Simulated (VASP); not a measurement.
# B17HN18 (a cell with a defect) in VASP: relaxation of the atoms with PBE

Aim: the relaxation of the atoms of B17HN18 (a cell with a defect) with PBE.

All numbers are computed with VASP 6.6.1; they aren't measurements. Logs are shortened: lines on timing, memory, paths and dates and some standing lists are left out, and cuts for length are marked.

### Step 1. The cell of the first run

The cell holds a defect, 36 atoms: a = 7.465 Å, b = 7.465 Å, c = 6.495 Å, α = 90.00°, β = 90.00°, γ = 120.00°.

### Step 2. Relaxation of the atoms, PBE

INCAR

```
SYSTEM = B17HN18
PREC     = Accurate       ! precision mode
ENCUT    = 520            ! plane-wave cutoff, eV
EDIFF    = 1E-6           ! SCF threshold, eV
ISMEAR   = -1             ! smearing method
SIGMA    = 0.01           ! smearing width, eV
LREAL    = Auto         
LASPH    = .True.         ! aspherical terms in the spheres
NELM     = 60             ! most SCF steps
ALGO     = Normal         ! electronic algorithm
ISIF     = 2              ! what is computed and relaxed
LWAVE    = .False.        ! write WAVECAR
LCHARG   = .False.        ! write CHGCAR
GGA      = PE             ! functional
IBRION   = 2              ! ionic algorithm
NSW      = 100            ! ionic steps
EDIFFG   = -0.03          ! ionic threshold
```

KPOINTS

```
Automatic mesh
0
Gamma
  1 1 1
  0.25 0.25 0.25
```

POSCAR

```
B17HN18
1.0
    7.4650312800      0.0000000000      0.0000000000
   -3.7325156400      6.4649067300      0.0000000000
    0.0000000000      0.0000000000      6.4954828800
B N H
17 18 1
Direct
    0.1111111100      0.2222222200      0.2500000000
    0.2222222200      0.1111111100      0.7500000000
    0.1111111100      0.5555555600      0.2500000000
    0.2222222200      0.4444444400      0.7500000000
    0.1111111100      0.8888888900      0.2500000000
    0.2222222200      0.7777777800      0.7500000000
    0.4444444400      0.2222222200      0.2500000000
    0.5555555600      0.1111111100      0.7500000000
    0.4444444400      0.5555555600      0.2500000000
    0.4444444400      0.8888888900      0.2500000000
    0.5555555600      0.7777777800      0.7500000000
    0.7777777800      0.2222222200      0.2500000000
    0.8888888900      0.1111111100      0.7500000000
    0.7777777800      0.5555555600      0.2500000000
    0.8888888900      0.4444444400      0.7500000000
    0.7777777800      0.8888888900      0.2500000000
    0.8888888900      0.7777777800      0.7500000000
    0.1111111100      0.2222222200      0.7500000000
    0.2222222200      0.1111111100      0.2500000000
    0.1111111100      0.5555555600      0.7500000000
    0.2222222200      0.4444444400      0.2500000000
    0.1111111100      0.8888888900      0.7500000000
    0.2222222200      0.7777777800      0.2500000000
    0.4444444400      0.2222222200      0.7500000000
    0.5555555600      0.1111111100      0.2500000000
    0.4444444400      0.5555555600      0.7500000000
    0.5555555600      0.4444444400      0.2500000000
    0.4444444400      0.8888888900      0.7500000000
    0.5555555600      0.7777777800      0.2500000000
    0.7777777800      0.2222222200      0.7500000000
    0.8888888900      0.1111111100      0.2500000000
    0.7777777800      0.5555555600      0.7500000000
    0.8888888900      0.4444444400      0.2500000000
    0.7777777800      0.8888888900      0.7500000000
    0.8888888900      0.7777777800      0.2500000000
    0.5233420000      0.3800170000      0.7500000000
```

Potentials or basis: VASP PAW PBE potentials, release 64 (B, N, H).

Launch:

```console
$ cat potpaw_PBE.64/B/POTCAR potpaw_PBE.64/N/POTCAR potpaw_PBE.64/H/POTCAR > POTCAR
$ mpirun -np 1 vasp_std > vasp.out
```

OUTCAR:

```text
SYSTEM = B17HN18
   PREC = Accurate
   ENCUT = 520
   EDIFF = 1E-6
   ISMEAR = -1
   LREAL = Auto
   LASPH = .True.
   NELM = 60
   ISIF = 2
   GGA = PE
   IBRION = 2
   NSW = 100
   EDIFFG = -0.03

 ion  position               nearest neighbor table
   1  0.111  0.222  0.250-  19 1.44  31 1.44  21 1.44
   2  0.222  0.111  0.750-  18 1.44  24 1.44  22 1.44
   3  0.111  0.556  0.250-  33 1.44  23 1.44  21 1.44
   4  0.222  0.444  0.750-  26 1.44  18 1.44  20 1.44
   5  0.111  0.889  0.250-  23 1.44  35 1.44  19 1.44
   6  0.222  0.778  0.750-  22 1.44  28 1.44  20 1.44
[... 17 lines left out ...]
  24  0.444  0.222  0.750-  36 1.02   2 1.44   8 1.44
  25  0.556  0.111  0.250-  12 1.44  10 1.44   7 1.44
  26  0.444  0.556  0.750-   4 1.44  11 1.44
  27  0.556  0.444  0.250-  14 1.44   7 1.44   9 1.44
  28  0.444  0.889  0.750-   6 1.44   8 1.44  11 1.44
  29  0.556  0.778  0.250-  16 1.44   9 1.44  10 1.44
  30  0.778  0.222  0.750-  13 1.44   8 1.44  15 1.44
  31  0.889  0.111  0.250-  12 1.44   1 1.44  16 1.44
  32  0.778  0.556  0.750-  17 1.44  15 1.44
  33  0.889  0.444  0.250-   3 1.44  12 1.44  14 1.44
  34  0.778  0.889  0.750-  17 1.44  11 1.44  13 1.44
  35  0.889  0.778  0.250-  16 1.44   5 1.44  14 1.44
  36  0.523  0.380  0.750-  24 1.02

  LATTYP: Found a hexagonal cell.
 ALAT       =     7.4650312800
 C/A-ratio  =     0.8701213212

  Lattice vectors:

 A1 = (   7.4650312800,   0.0000000000,   0.0000000000)
 A2 = (  -3.7325156400,   6.4649067300,   0.0000000000)
 A3 = (   0.0000000000,   0.0000000000,   6.4954828800)

Analysis of symmetry for initial positions (statically):
=====================================================================
 Subroutine PRICEL returns:
 Original cell was already a primitive cell.

 Routine SETGRP: Setting up the symmetry group for a
 hexagonal supercell.

 Subroutine GETGRP returns: Found  4 space group operations
 (whereof  1 operations were pure point group operations)
 out of a pool of 24 trial point group operations.

The static configuration has the point symmetry C_1 .
 The point group associated with its full space group is C_2v.

Analysis of symmetry for dynamics (positions and initial velocities):
=====================================================================
 Subroutine PRICEL returns:
 Original cell was already a primitive cell.

 Routine SETGRP: Setting up the symmetry group for a
 hexagonal supercell.

 Subroutine GETGRP returns: Found  4 space group operations
 (whereof  1 operations were pure point group operations)
 out of a pool of 24 trial point group operations.

The dynamic configuration has the point symmetry C_1 .
 The point group associated with its full space group is C_2v.

 Subroutine INISYM returns: Found  4 space group operations
 (whereof  1 operations are pure point group operations),
 and found     1 'primitive' translations

----------------------------------------------------------------------------------------

                                     Primitive cell

  volume of cell :     313.4768

  direct lattice vectors                    reciprocal lattice vectors
     7.465031280  0.000000000  0.000000000     0.133957912  0.077340636  0.000000000
    -3.732515640  6.464906730  0.000000000     0.000000000  0.154681273  0.000000000
     0.000000000  0.000000000  6.495482880     0.000000000  0.000000000  0.153953142

  length of vectors
     7.465031280  7.465031281  6.495482880     0.154681273  0.154681273  0.153953142

  position of ions in fractional coordinates (direct lattice)
     0.111111110  0.222222220  0.250000000
     0.222222220  0.111111110  0.750000000
     0.111111110  0.555555560  0.250000000
     0.222222220  0.444444440  0.750000000
     0.111111110  0.888888890  0.250000000
     0.222222220  0.777777780  0.750000000
[... 28 lines left out ...]
     0.888888890  0.777777780  0.250000000
     0.523342000  0.380017000  0.750000000

  ion indices of the primitive-cell ions
   primitive index   ion index
                 1           1
                 2           2
                 3           3
                 4           4
                 5           5
                 6           6
[... 28 lines left out ...]
                35          35
                36          36

----------------------------------------------------------------------------------------

 KPOINTS: Automatic mesh

Automatic generation of k-mesh.
 Grid dimensions read from file:
 generate k-points for:    1    1    1

 Generating k-lattice:

  Cartesian coordinates                     Fractional coordinates (reciprocal lattice)
     0.133957912  0.077340636  0.000000000     1.000000000  0.000000000  0.000000000
     0.000000000  0.154681273  0.000000000     0.000000000  1.000000000  0.000000000
     0.000000000  0.000000000  0.153953142     0.000000000  0.000000000  1.000000000

  Length of vectors
     0.154681273  0.154681273  0.153953142

  Shift w.r.t. Gamma in fractional coordinates (k-lattice)
     0.250000000  0.250000000  0.250000000

 Subroutine IBZKPT returns following result:
 ===========================================

 Found      2 irreducible k-points:

 Following reciprocal coordinates:
            Coordinates               Weight
  0.250000  0.250000  0.250000      8.000000
  0.500000  0.250000  0.250000      4.000000
   k-points           NKPTS =      2   k-points in BZ     NKDIM =      2   number of bands    NBANDS=     90
   number of dos      NEDOS =    301   number of ions     NIONS =     36
   total plane-waves  NPLWV = 150528
   dimension x,y,z NGX =    56 NGY =   56 NGZ =   48
   dimension x,y,z NGXF=   112 NGYF=  112 NGZF=   96
   ions per type =              17  18   1
   NGX,Y,Z   is equivalent  to a cutoff of  12.47, 12.47, 12.29 a.u.
   NGXF,Y,Z  is equivalent  to a cutoff of  24.94, 24.94, 24.57 a.u.
 SYSTEM =  B17HN18
   PREC   = accura    normal or accurate (medium, high low for compatibility)
   ISTART =      0    job   : 0-new  1-cont  2-samecut
   ICHARG =      2    charge: 1-file 2-atom 10-const
   ISPIN  =      1    spin polarized calculation?
   LNONCOLLINEAR =      F non collinear calculations
   LSORBIT =      F    spin-orbit coupling
   LASPH  =      T    aspherical Exc in radial PAW
   ENCUT  =  520.0 eV  38.22 Ry    6.18 a.u.  13.88 13.88 12.08*2*pi/ulx,y,z
   NELM   =     60;   NELMIN=  2; NELMDL= -5     # of ELM steps
   EDIFF  = 0.1E-05   stopping-criterion for ELM
   LREAL  =      T    real-space projection
   EDIFFG = -.3E-01   stopping-criterion for IOM
   NSW    =    100    number of steps for IOM
   IBRION =      2    ionic relax: 0-MD 1-quasi-New 2-CG
   NFREE  =      1    steps in history (QN), initial steepest desc. (CG)
   ISIF   =      2    stress and relaxation
   ISYM   =      2    0-nonsym 1-usesym 2-fastsym
   POTIM  = 0.5000    time-step for ionic-motion
   TEBEG  =    0.0;   TEEND  =   0.0 temperature during run
   PSTRESS=    0.0 pullay stress
   NELECT =     142.0000    total number of electrons
   NUPDOWN=      -1.0000    fix difference up-down
   EMIN   =  10.00;   EMAX   =-10.00  energy-range for DOS
   EFERMI =   0.00;   METHOD = LEGACY
   ISMEAR =    -1;   SIGMA  =   0.01  broadening in eV -4-tet -1-fermi 0-gaus
   EFERMI_NEDOS =   21; number of points for ismear=-14 and -15
   IALGO  =     38    algorithm
   IMIX   =      4    mixing-type and parameters
     AMIX     =   0.40;   BMIX     =  1.00
     AMIX_MAG =   1.60;   BMIX_MAG =  1.00
  volume/ion in A,a.u.               =       8.71        58.76
  Fermi-wavevector in a.u.,A,eV,Ry     =   1.257291  2.375936 21.507829  1.580781
  Thomas-Fermi vector in A             =   2.390957
   LORBIT       =      0    0 simple, 1 ext, 2 COOP (PROOUT), +10 PAW based schemes
   GGA     = PE    functional components
   LHFCALC =     F    Hartree Fock is set to
   AEXX    =    0.0000 exact exchange contribution
   IVDW    =     0    specifies the selected vdW correction
   LEPSILON=     F    determine dielectric tensor
   LRPA    =     F    only Hartree local field effects (RPA)
 conjugate gradient relaxation of ions
 non-spin polarized calculation
  energy-cutoff  :      520.00
  volume of cell :      313.48
 maximum number of plane-waves:      8452
 NGX is ok and might be reduce to    56

--------------------------------------- Ionic step        1  -------------------------------------------

 number of electron     142.0000001 magnetization

 Free energy of the ion-electron system (eV)
  ---------------------------------------------------
  ext. energy  EPLUGINS =         0.00000000
  ---------------------------------------------------
  free energy    TOTEN  =      -305.08941311 eV

  energy without entropy =     -305.07762375  energy(sigma->0) =     -305.08351843

------------------------ aborting loop because EDIFF is reached ----------------------------------------

  FORCE on cell =-STRESS in cart. coord.  units (eV):
  Direction    XX          YY          ZZ          XY          YZ          ZX
  --------------------------------------------------------------------------------------
  -------------------------------------------------------------------------------------
  Total       18.8456164     26.7486619      6.0738215      0.0000000      0.0000000      0.0000000
  in kB       96.3198043    136.7122106     31.0432561      0.0000000      0.0000000      0.0000000
  external PRESSURE =      88.0250904 kB  Pullay stress =       0.0000000 kB
[... 191 lines left out ...]
  FREE ENERGIE OF THE ION-ELECTRON SYSTEM (eV)
  ---------------------------------------------------
  free  energy   TOTEN  =      -305.3809181328 eV

  energy  without entropy=     -305.3696671049  energy(sigma->0) =     -305.37529262

[... ionic steps 4 to 14 ...]

--------------------------------------- Ionic step       15  -------------------------------------------

 number of electron     142.0000000 magnetization

------------------------ aborting loop because EDIFF is reached ----------------------------------------
[... 135 lines left out ...]
--------------------------------------- Ionic step       17  -------------------------------------------

 number of electron     142.0000000 magnetization

 Free energy of the ion-electron system (eV)
  ---------------------------------------------------
  ext. energy  EPLUGINS =         0.00000000
  ---------------------------------------------------
  free energy    TOTEN  =      -305.51718021 eV

  energy without entropy =     -305.50548250  energy(sigma->0) =     -305.51133135

 E-fermi :   2.1550     XC(G=0): -10.1673

 val. band max:        2.1383652868   @ k =   0.5000   0.2500   0.2500
 cond. band min:       2.1605298355   @ k =   0.5000   0.2500   0.2500
 fundamental gap:      0.0221645487
 Fermi energy:         2.1549546621

 k-point     1 :       0.2500    0.2500    0.2500
  band No.  band energies     occupation
      1     -15.1916      2.00000
      2     -14.9745      2.00000
      3     -14.7190      2.00000
      4     -14.5760      2.00000
      5     -14.4902      2.00000
      6     -14.2535      2.00000
[... 75 lines left out ...]
     82       9.2037      0.00000
     83       9.3630      0.00000

 k-point     2 :       0.5000    0.2500    0.2500
  band No.  band energies     occupation
      1     -15.1851      2.00000
      2     -14.9651      2.00000
      3     -14.7492      2.00000
      4     -14.5753      2.00000
      5     -14.5023      2.00000
      6     -14.2286      2.00000
[... 75 lines left out ...]
     82       9.2040      0.00000
     83       9.3482      0.00000
 [bands above 83 left out]

------------------------ aborting loop because EDIFF is reached ----------------------------------------

  FORCE on cell =-STRESS in cart. coord.  units (eV):
  Direction    XX          YY          ZZ          XY          YZ          ZX
  --------------------------------------------------------------------------------------
  -------------------------------------------------------------------------------------
  Total       19.6934920     32.8806946      6.3947460      0.0000000      0.0000000      0.0000000
  in kB      100.6532901    168.0529836     32.6834987      0.0000000      0.0000000      0.0000000
  external PRESSURE =     100.4632575 kB  Pullay stress =       0.0000000 kB
[... 51 lines left out ...]
  FREE ENERGIE OF THE ION-ELECTRON SYSTEM (eV)
  ---------------------------------------------------
  free  energy   TOTEN  =      -305.5171802098 eV

  energy  without entropy=     -305.5054824999  energy(sigma->0) =     -305.51133135

 reached required accuracy - stopping structural energy minimisation
```

It took 30 min on 1 thread of Intel Xeon Platinum 8488C (Sapphire Rapids), shared host; peak memory 0.43 GiB.

Results:

- Free energy: -305.5172 eV
- Energy gained by relaxing: 11.9 meV/atom
- Ionic steps: 17
- Pressure after relaxing: 10.0 GPa
- Largest force after relaxing: 0.014 eV/Å
- Band gap on the k mesh: 0.02 eV

Forces in eV/Å, atoms in the order of the input:
```
B   -0.001  0.005  0.000
B   -0.007 -0.011  0.000
B    0.000  0.007  0.000
B    0.004 -0.013  0.000
B    0.004  0.004  0.000
B    0.000  0.003  0.000
B    0.000  0.003  0.000
B    0.007 -0.011  0.000
B   -0.002  0.002  0.000
B   -0.004  0.004  0.000
B   -0.006 -0.005  0.000
B    0.001  0.005  0.000
B    0.000 -0.005  0.000
B    0.002  0.002  0.000
B   -0.004 -0.013  0.000
B    0.000  0.007  0.000
B    0.006 -0.005  0.000
N    0.002 -0.003  0.000
N    0.002  0.005  0.000
N    0.000  0.004  0.000
N    0.004  0.004  0.000
N   -0.005  0.006  0.000
N    0.000  0.005  0.000
N    0.000  0.006  0.000
N   -0.002  0.005  0.000
N    0.005 -0.013  0.000
N    0.000  0.005  0.000
N    0.005  0.006  0.000
N    0.003  0.002  0.000
N   -0.002 -0.003  0.000
N    0.000  0.000  0.000
N   -0.005 -0.013  0.000
N   -0.004  0.004  0.000
N    0.000  0.003  0.000
N   -0.003  0.002  0.000
H    0.000 -0.007  0.000
```

The path:
```
step  energy change (eV)  largest force (eV/Å)  pressure (GPa)
   1              0.0000                3.1227            8.80
   2              1.4183                7.9302           12.20
   3             -0.2915                1.1623            9.26
   4             -0.3653                1.2288           10.09
   5             -0.3776                0.7361            9.84
   6             -0.4059                0.4573           10.24
   7             -0.4111                0.3917           10.11
   8             -0.4125                0.4535           10.27
   9             -0.4188                0.1987           10.19
  10             -0.4220                0.1314           10.21
  11             -0.4221                0.1532           10.21
  12             -0.4245                0.1281           10.18
  13             -0.4254                0.1226           10.15
  14             -0.4274                0.0766           10.08
  15             -0.4275                0.0773           10.06
  16             -0.4277                0.0444           10.04
  17             -0.4278                0.0141           10.05
```

Final structure:
```
CELL_PARAMETERS angstrom
7.46503 0.00000 0.00000
-3.73252 6.46491 0.00000
0.00000 0.00000 6.49548
ATOMIC_POSITIONS crystal
B 0.11139 0.22258 0.25000
B 0.22106 0.10802 0.75000
B 0.11120 0.55573 0.25000
B 0.22633 0.44315 0.75000
B 0.11116 0.88919 0.25000
B 0.22106 0.77546 0.75000
B 0.44467 0.22267 0.25000
B 0.55363 0.10802 0.75000
B 0.44476 0.55578 0.25000
B 0.44470 0.88919 0.25000
B 0.56032 0.78068 0.75000
B 0.77786 0.22258 0.25000
B 0.89113 0.11559 0.75000
B 0.77769 0.55578 0.25000
B 0.88349 0.44315 0.75000
B 0.77785 0.88904 0.25000
B 0.88703 0.78068 0.75000
N 0.11263 0.22238 0.75000
N 0.22228 0.11135 0.25000
N 0.11053 0.55440 0.75000
N 0.22233 0.44469 0.25000
N 0.10995 0.88644 0.75000
N 0.22235 0.77804 0.25000
N 0.43723 0.20780 0.75000
N 0.55574 0.11135 0.25000
N 0.44460 0.56709 0.75000
N 0.55564 0.44462 0.25000
N 0.44315 0.88644 0.75000
N 0.55575 0.77809 0.25000
N 0.77642 0.22238 0.75000
N 0.88904 0.11141 0.25000
N 0.78915 0.56709 0.75000
N 0.88903 0.44469 0.25000
N 0.78114 0.89562 0.75000
N 0.88901 0.77809 0.25000
H 0.51649 0.36631 0.75000
```

Levels at points of the mesh, in eV from the valence-band top:
| k point | band 67 | band 68 | band 69 | band 70 | band 71 | band 72 | band 73 | band 74 | band 75 | band 76 |
| --- | --- | --- | --- | --- | --- | --- | --- | --- | --- | --- |
| (0.25, 0.25, 0.25) | -0.65 | -0.47 | -0.30 | -0.14 | -0.01 | 0.39 | 4.80 | 4.84 | 5.09 | 5.63 |
